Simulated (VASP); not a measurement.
# CdTe (F-43m) in VASP: single point with PBE

Aim: the single point of CdTe with PBE.

Everything below comes from runs of VASP 6.6.1. Logs are shortened: lines on timing, memory, paths and dates and some standing lists are left out, and cuts for length are marked.

## 1. The cell of the first run

Symmetry: F-43m, No. 216, cubic system. Conventional cell: a = 6.619 Å, b = 6.619 Å, c = 6.619 Å, α = 90.00°, β = 90.00°, γ = 90.00°. Within 3.8 Å of Cd (site symmetry -43m) lie 4 Te at 2.87 Å. Te (site symmetry -43m) has 4 Cd at 2.87 Å within 3.8 Å.

## 2. Single point, PBE

INCAR

```
SYSTEM = CdTe
PREC = Accurate ; ENCUT = 500
EDIFF = 1E-6 ; ISMEAR = 0
SIGMA = 0.02 ; LREAL = .FALSE.
LASPH = .TRUE. ; NELM = 120
ALGO = Normal ; ISIF = 2
LWAVE = .FALSE. ; LCHARG = .FALSE.
GGA = PE ; NBANDS = 16
GGA_COMPAT = .FALSE.
```

KPOINTS

```
Automatic mesh
0
G
  8 8 8
  0 0 0
```

POSCAR

```
CdTe
1.0
    0.0000000000      3.3094718478      3.3094718478
    3.3094718478      0.0000000000      3.3094718478
    3.3094718478      3.3094718478      0.0000000000
Cd Te
1 1
Direct
    0.0000000000      0.0000000000      0.0000000000
    0.2500000000      0.2500000000      0.2500000000
```

Potentials or basis: VASP PAW PBE potentials, release 64 (Cd, Te).

The run is started by

```sh
cat potpaw_PBE.64/Cd/POTCAR potpaw_PBE.64/Te/POTCAR > POTCAR
mpirun -np 1 vasp_std > vasp.out
```

OUTCAR:

```text
SYSTEM = CdTe
   PREC = Accurate
   ENCUT = 500
   EDIFF = 1E-6
   ISMEAR = 0
   LREAL = .FALSE.
   LASPH = .TRUE.
   NELM = 120
   ISIF = 2
   GGA = PE

 ion  position               nearest neighbor table
   1  0.000  0.000  0.000-   2 2.87   2 2.87   2 2.87   2 2.87
   2  0.250  0.250  0.250-   1 2.87   1 2.87   1 2.87   1 2.87

  LATTYP: Found a face centered cubic cell.
 ALAT       =     6.6189436956

  Lattice vectors:

 A1 = (   0.0000000000,   3.3094718478,   3.3094718478)
 A2 = (   3.3094718478,   0.0000000000,   3.3094718478)
 A3 = (   3.3094718478,   3.3094718478,   0.0000000000)

Analysis of symmetry for initial positions (statically):
=====================================================================
 Subroutine PRICEL returns:
 Original cell was already a primitive cell.

 Routine SETGRP: Setting up the symmetry group for a
 face centered cubic supercell.

 Subroutine GETGRP returns: Found 24 space group operations
 (whereof 24 operations were pure point group operations)
 out of a pool of 48 trial point group operations.

The static configuration has the point symmetry T_d .

Analysis of symmetry for dynamics (positions and initial velocities):
=====================================================================
 Subroutine PRICEL returns:
 Original cell was already a primitive cell.

 Routine SETGRP: Setting up the symmetry group for a
 face centered cubic supercell.

 Subroutine GETGRP returns: Found 24 space group operations
 (whereof 24 operations were pure point group operations)
 out of a pool of 48 trial point group operations.

The dynamic configuration has the point symmetry T_d .

 Subroutine INISYM returns: Found 24 space group operations
 (whereof 24 operations are pure point group operations),
 and found     1 'primitive' translations

----------------------------------------------------------------------------------------

                                     Primitive cell

  volume of cell :      72.4947

  direct lattice vectors                    reciprocal lattice vectors
     0.000000000  3.309471848  3.309471848    -0.151081509  0.151081509  0.151081509
     3.309471848  0.000000000  3.309471848     0.151081509 -0.151081509  0.151081509
     3.309471848  3.309471848  0.000000000     0.151081509  0.151081509 -0.151081509

  length of vectors
     4.680299971  4.680299971  4.680299971     0.261680849  0.261680849  0.261680849

  position of ions in fractional coordinates (direct lattice)
     0.000000000  0.000000000  0.000000000
     0.250000000  0.250000000  0.250000000

  ion indices of the primitive-cell ions
   primitive index   ion index
                 1           1
                 2           2

----------------------------------------------------------------------------------------

 KPOINTS: Automatic mesh

Automatic generation of k-mesh.
 Grid dimensions read from file:
 generate k-points for:    8    8    8

 Generating k-lattice:

  Cartesian coordinates                     Fractional coordinates (reciprocal lattice)
    -0.018885189  0.018885189  0.018885189     0.125000000  0.000000000  0.000000000
     0.018885189 -0.018885189  0.018885189     0.000000000  0.125000000  0.000000000
     0.018885189  0.018885189 -0.018885189     0.000000000  0.000000000  0.125000000

  Length of vectors
     0.032710106  0.032710106  0.032710106

  Shift w.r.t. Gamma in fractional coordinates (k-lattice)
     0.000000000  0.000000000  0.000000000

 Subroutine IBZKPT returns following result:
 ===========================================

 Found     29 irreducible k-points:

 Following reciprocal coordinates:
            Coordinates               Weight
  0.000000  0.000000  0.000000      1.000000
  0.125000  0.000000  0.000000      8.000000
  0.250000  0.000000  0.000000      8.000000
  0.375000  0.000000  0.000000      8.000000
  0.500000  0.000000  0.000000      4.000000
  0.125000  0.125000  0.000000      6.000000
[... 16 lines left out ...]
  0.500000  0.250000  0.125000     48.000000
 -0.375000  0.250000  0.125000     24.000000
 [... further k-points ...]
   k-points           NKPTS =     29   k-points in BZ     NKDIM =     29   number of bands    NBANDS=     16
   number of dos      NEDOS =    301   number of ions     NIONS =      2
   total plane-waves  NPLWV =  46656
   dimension x,y,z NGX =    36 NGY =   36 NGZ =   36
   dimension x,y,z NGXF=    72 NGYF=   72 NGZF=   72
   ions per type =               1   1
   NGX,Y,Z   is equivalent  to a cutoff of  12.79, 12.79, 12.79 a.u.
   NGXF,Y,Z  is equivalent  to a cutoff of  25.57, 25.57, 25.57 a.u.
 SYSTEM =  CdTe
   PREC   = accura    normal or accurate (medium, high low for compatibility)
   ISTART =      0    job   : 0-new  1-cont  2-samecut
   ICHARG =      2    charge: 1-file 2-atom 10-const
   ISPIN  =      1    spin polarized calculation?
   LNONCOLLINEAR =      F non collinear calculations
   LSORBIT =      F    spin-orbit coupling
   LASPH  =      T    aspherical Exc in radial PAW
   ENCUT  =  500.0 eV  36.75 Ry    6.06 a.u.   8.53  8.53  8.53*2*pi/ulx,y,z
   NELM   =    120;   NELMIN=  2; NELMDL= -5     # of ELM steps
   EDIFF  = 0.1E-05   stopping-criterion for ELM
   LREAL  =      F    real-space projection
[... 7 lines left out ...]
   TEBEG  =    0.0;   TEEND  =   0.0 temperature during run
   PSTRESS=    0.0 pullay stress
   NELECT =      18.0000    total number of electrons
   NUPDOWN=      -1.0000    fix difference up-down
   EMIN   =  10.00;   EMAX   =-10.00  energy-range for DOS
   EFERMI =   0.00;   METHOD = LEGACY
   ISMEAR =     0;   SIGMA  =   0.02  broadening in eV -4-tet -1-fermi 0-gaus
   EFERMI_NEDOS =   21; number of points for ismear=-14 and -15
   IALGO  =     38    algorithm
   IMIX   =      4    mixing-type and parameters
     AMIX     =   0.40;   BMIX     =  1.00
     AMIX_MAG =   1.60;   BMIX_MAG =  1.00
  volume/ion in A,a.u.               =      36.25       244.61
  Fermi-wavevector in a.u.,A,eV,Ry     =   1.028956  1.944446 14.405186  1.058751
  Thomas-Fermi vector in A             =   2.162979
   LORBIT       =      0    0 simple, 1 ext, 2 COOP (PROOUT), +10 PAW based schemes
   GGA     = PE    functional components
   LHFCALC =     F    Hartree Fock is set to
   AEXX    =    0.0000 exact exchange contribution
   IVDW    =     0    specifies the selected vdW correction
   LEPSILON=     F    determine dielectric tensor
   LRPA    =     F    only Hartree local field effects (RPA)
 non-spin polarized calculation
 Gauss-broadening in eV      SIGMA  =   0.02
  energy-cutoff  :      500.00
  volume of cell :       72.49
 maximum number of plane-waves:      1862
 NGX is ok and might be reduce to    36

 number of electron      18.0000006 magnetization

 Free energy of the ion-electron system (eV)
  ---------------------------------------------------
  ext. energy  EPLUGINS =         0.00000000
  ---------------------------------------------------
  free energy    TOTEN  =        -4.81205105 eV

  energy without entropy =       -4.81205105  energy(sigma->0) =       -4.81205105

 E-fermi :   1.8980     XC(G=0):  -8.3077

 val. band max:        1.7942287346   @ k =   0.0000   0.0000   0.0000
 cond. band min:       2.3760974832   @ k =   0.0000   0.0000   0.0000
 fundamental gap:      0.5818687486
 Fermi energy:         1.8980180226

 k-point     1 :       0.0000    0.0000    0.0000
  band No.  band energies     occupation
      1      -9.0380      2.00000
      2      -6.2941      2.00000
      3      -6.2941      2.00000
      4      -6.2941      2.00000
      5      -6.0775      2.00000
      6      -6.0775      2.00000
[... 8 lines left out ...]
     15      11.0404      0.00000
     16      11.0404      0.00000

 k-point     2 :       0.1250    0.0000    0.0000
  band No.  band energies     occupation
      1      -8.9879      2.00000
      2      -6.2849      2.00000
      3      -6.2849      2.00000
      4      -6.2516      2.00000
      5      -6.0782      2.00000
      6      -6.0782      2.00000
[... 8 lines left out ...]
     15      10.3990      0.00000
     16      10.3990      0.00000

 k-point     3 :       0.2500    0.0000    0.0000
  band No.  band energies     occupation
      1      -8.8667      2.00000
      2      -6.2645      2.00000
      3      -6.2645      2.00000
      4      -6.1143      2.00000
      5      -6.0776      2.00000
      6      -6.0776      2.00000
[... 8 lines left out ...]
     15      10.1990      0.00000
     16      10.1990      0.00000

 k-point     4 :       0.3750    0.0000    0.0000
  band No.  band energies     occupation
      1      -8.7471      2.00000
      2      -6.2474      2.00000
      3      -6.2474      2.00000
      4      -6.0732      2.00000
      5      -6.0732      2.00000
      6      -5.9006      2.00000
[... 8 lines left out ...]
     15      10.9429      0.00000
     16      10.9429      0.00000

 k-point     5 :       0.5000    0.0000    0.0000
  band No.  band energies     occupation
      1      -8.6985      2.00000
      2      -6.2415      2.00000
      3      -6.2415      2.00000
      4      -6.0700      2.00000
      5      -6.0700      2.00000
      6      -5.7740      2.00000
[... 8 lines left out ...]
     15      11.9475      0.00000
     16      11.9475      0.00000

 k-point     6 :       0.1250    0.1250    0.0000
  band No.  band energies     occupation
      1      -8.9713      2.00000
      2      -6.2760      2.00000
      3      -6.2760      2.00000
      4      -6.2497      2.00000
      5      -6.0826      2.00000
      6      -6.0738      2.00000
[... 8 lines left out ...]
     15      10.2303      0.00000
     16      11.1753      0.00000

 k-point     7 :       0.2500    0.1250    0.0000
  band No.  band energies     occupation
      1      -8.8741      2.00000
      2      -6.2606      2.00000
      3      -6.2546      2.00000
      4      -6.1545      2.00000
      5      -6.0778      2.00000
      6      -6.0706      2.00000
[... 8 lines left out ...]
     15      11.0010      0.00000
     16      11.0400      0.00000

 k-point     8 :       0.3750    0.1250    0.0000
  band No.  band energies     occupation
      1      -8.7547      2.00000
      2      -6.2443      2.00000
      3      -6.2357      2.00000
      4      -6.0945      2.00000
      5      -6.0676      2.00000
      6      -5.9369      2.00000
[... 8 lines left out ...]
     15      10.9254      0.00000
     16      11.4771      0.00000

 k-point     9 :       0.5000    0.1250    0.0000
  band No.  band energies     occupation
      1      -8.6837      2.00000
      2      -6.2348      2.00000
      3      -6.2289      2.00000
      4      -6.0815      2.00000
      5      -6.0686      2.00000
      6      -5.7606      2.00000
[... 8 lines left out ...]
     15      11.4518      0.00000
     16      11.9897      0.00000
[... 172 lines left out ...]
 k-point    19 :       0.5000    0.3750    0.0000
  band No.  band energies     occupation
      1      -8.6105      2.00000
      2      -6.1825      2.00000
      3      -6.1707      2.00000
      4      -6.1375      2.00000
      5      -6.0564      2.00000
      6      -5.6784      2.00000
[... 8 lines left out ...]
     15      12.3871      0.00000
     16      12.9702      0.00000

 k-point    20 :      -0.3750    0.3750    0.0000
  band No.  band energies     occupation
      1      -8.6047      2.00000
      2      -6.1984      2.00000
      3      -6.1801      2.00000
      4      -6.1140      2.00000
      5      -6.0657      2.00000
      6      -5.6208      2.00000
[... 8 lines left out ...]
     15      11.3160      0.00000
     16      13.8023      0.00000

 k-point    21 :       0.5000    0.5000    0.0000
  band No.  band energies     occupation
      1      -8.5950      2.00000
      2      -6.1599      2.00000
      3      -6.1599      2.00000
      4      -6.1574      2.00000
      5      -6.0519      2.00000
      6      -5.6552      2.00000
[... 8 lines left out ...]
     15      12.4933      0.00000
     16      13.1451      0.00000

 k-point    22 :       0.3750    0.2500    0.1250
  band No.  band energies     occupation
      1      -8.7783      2.00000
      2      -6.2410      2.00000
      3      -6.2312      2.00000
      4      -6.1119      2.00000
      5      -6.0691      2.00000
      6      -5.9913      2.00000
[... 8 lines left out ...]
     15      11.4505      0.00000
     16      12.0440      0.00000

 k-point    23 :       0.5000    0.2500    0.1250
  band No.  band energies     occupation
      1      -8.6849      2.00000
      2      -6.2247      2.00000
      3      -6.2164      2.00000
      4      -6.0985      2.00000
      5      -6.0690      2.00000
      6      -5.8019      2.00000
[... 8 lines left out ...]
     15      11.6078      0.00000
     16      12.3600      0.00000

 k-point    24 :      -0.3750    0.2500    0.1250
  band No.  band energies     occupation
      1      -8.6472      2.00000
      2      -6.2202      2.00000
      3      -6.2104      2.00000
      4      -6.0894      2.00000
      5      -6.0725      2.00000
      6      -5.6934      2.00000
[... 8 lines left out ...]
     15      11.8030      0.00000
     16      12.2352      0.00000

 [... further k-points ...]

------------------------ aborting loop because EDIFF is reached ----------------------------------------

  FORCE on cell =-STRESS in cart. coord.  units (eV):
  Direction    XX          YY          ZZ          XY          YZ          ZX
  --------------------------------------------------------------------------------------
  -------------------------------------------------------------------------------------
  Total        0.0459944      0.0459944      0.0459944     -0.0000000      0.0000000      0.0000000
  in kB        1.0165050      1.0165050      1.0165050     -0.0000000      0.0000000      0.0000000
  external PRESSURE =       1.0165050 kB  Pullay stress =       0.0000000 kB

 VOLUME and BASIS-vectors are now :
 -----------------------------------------------------------------------------
  energy-cutoff  :      500.00
  volume of cell :       72.49
      direct lattice vectors                 reciprocal lattice vectors
     0.000000000  3.309471848  3.309471848    -0.151081509  0.151081509  0.151081509
     3.309471848  0.000000000  3.309471848     0.151081509 -0.151081509  0.151081509
     3.309471848  3.309471848  0.000000000     0.151081509  0.151081509 -0.151081509

 POSITION                                       TOTAL-FORCE (eV/Angst)
 -----------------------------------------------------------------------------------
      0.00000      0.00000      0.00000        -0.000000     -0.000000     -0.000000
      1.65474      1.65474      1.65474         0.000000      0.000000      0.000000
 -----------------------------------------------------------------------------------
    total drift:                                0.000000      0.000000     -0.000000

  FREE ENERGIE OF THE ION-ELECTRON SYSTEM (eV)
  ---------------------------------------------------
  free  energy   TOTEN  =        -4.8120510509 eV

  energy  without entropy=       -4.8120510509  energy(sigma->0) =       -4.81205105
```

It took 24 s on 1 thread of Intel Xeon (Emerald Rapids), shared host; peak memory 0.21 GiB.

Results:

```yaml
Free_energy: -4.8121 eV
Pressure: 0.1 GPa
Band_gap_on_the_k_mesh: 0.58 eV
```

Caveat: semilocal functionals underestimate gaps, and a narrow one can read as zero; spin-orbit coupling is left out, which moves the levels of the heavy elements.
